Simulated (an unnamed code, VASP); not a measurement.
**Two plane-wave programs on Sr**

```
Sr
1.0
    -2.55608    2.55608    2.55608
     2.55608   -2.55608    2.55608
     2.55608    2.55608   -2.55608
Sr
1
Direct
  0.00000 0.00000 0.00000
```

Alike in both runs: task relaxation of cell and atoms; functional PBEsol; k mesh 12 × 12 × 12; occupations gaussian, width 0.1 eV; no spin polarisation.

|  | VASP | unnamed code |
| --- | --- | --- |
| version | VASP 6.6.1 | unnamed code |
| potentials or method | VASP PAW PBE potentials, release 64 (Sr_sv), cutoff 600 eV | scalar-relativistic, plane waves, PAW |
| valence electrons in the cell | 10 | 10 |

The unnamed code gave:

| Item | Value |
| --- | --- |
| gap on the k mesh at the Fermi level, each at its own relaxed structure (eV) | none |
| relaxed volume (Å³/atom) | 51.01 |
| relaxed length of the cell vector where the two differ most in proportion (Å) | 4.047 |

**Question.** Estimate VASP's values.

**Answer.** gap on the k mesh at the Fermi level, each at its own relaxed structure (eV): none; relaxed volume (Å³/atom): 51.06; relaxed length of the cell vector where the two differ most in proportion (Å): 4.048.

VASP's potentials were made for PBE, not for PBEsol. A gap of «none» marks a metal or a gap that the smearing closes.

Noted on VASP's run: the volume moved by over 15 %.

Cost of the runs:

|  | VASP | unnamed code |
| --- | --- | --- |
| wall time | not given | 15 s |
| run on | 1 core | 1 thread |
| processor | Intel Xeon 8259CL | Intel Xeon Platinum 8259CL (Skylake/Cascade Lake) |
| launch command | `mpirun -np 1 vasp_std > vasp.out` | `dft run input.yaml --threads 1 --pin off --max-ram 2560MiB --backend cpu --events-out ev --progress --plain --runs-dir out` |

Each run was timed once on a host shared with other jobs, which can slow it. The unnamed code's time covers its whole relaxation, of 6 steps. The unnamed code was a development build. These times show the scale of the cost.
